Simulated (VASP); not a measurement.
AlNi: elastic constants with LDA

Crystal: AlNi.

```
Al Ni
1.0
     2.00287   -2.00286    0.00000
     2.00287    2.00286    0.00000
     0.00000    0.00000    2.83513
Al Ni
1 1
Direct
  0.00000 0.00000 0.00000
  0.50000 0.50000 0.50000
```

- Program: VASP 6.6.1
- Task: elastic constants
- Functional: LDA
- Potentials or basis: VASP PAW LDA potentials, release 64 (Al, Ni)
- Cutoff: 600 eV
- k mesh: 16 × 16 × 14
- Occupations: fermi-dirac, width 0.15 eV
- Spin: no spin polarisation
- Dipole correction: no
- Ions in elastic constants: relaxed
- Further INCAR settings: ALGO = Fast; EDIFF = 1e-08; NBANDS = 14; IBRION = 6; POTIM = 0.015; NSW = 1; ISIF = 3

```json
{"Voigt bulk modulus": "185 GPa", "Highest phonon frequency at Γ": "309 cm⁻¹"}
```

Phonon frequencies in cm⁻¹ (negative: imaginary):
```tsv
q point	frequencies
(0.000, 0.000, 0.000)	0 0 0 309 309 309
```

Elastic tensor in Voigt notation (GPa, in the Cartesian axes of the cell as first typed):
```
332  64 157   0   0   0
 64 332 157   0   0   0
157 157 242   0   0   0
  0   0   0 134   0   0
  0   0   0   0 134   0
  0   0   0   0   0  42
```

Clamped-ion elastic tensor (GPa):
```
332  64 157   0   0   0
 64 332 157   0   0   0
157 157 242   0   0   0
  0   0   0 134   0   0
  0   0   0   0 134   0
  0   0   0   0   0  42
```

Run time: 47 min on 1 thread of Oxide Virtual Turin-like Processor (shared host), peak memory 0.7 GiB.

Spin polarisation is off, so any magnetic state and its effect on volume and gap are missing.
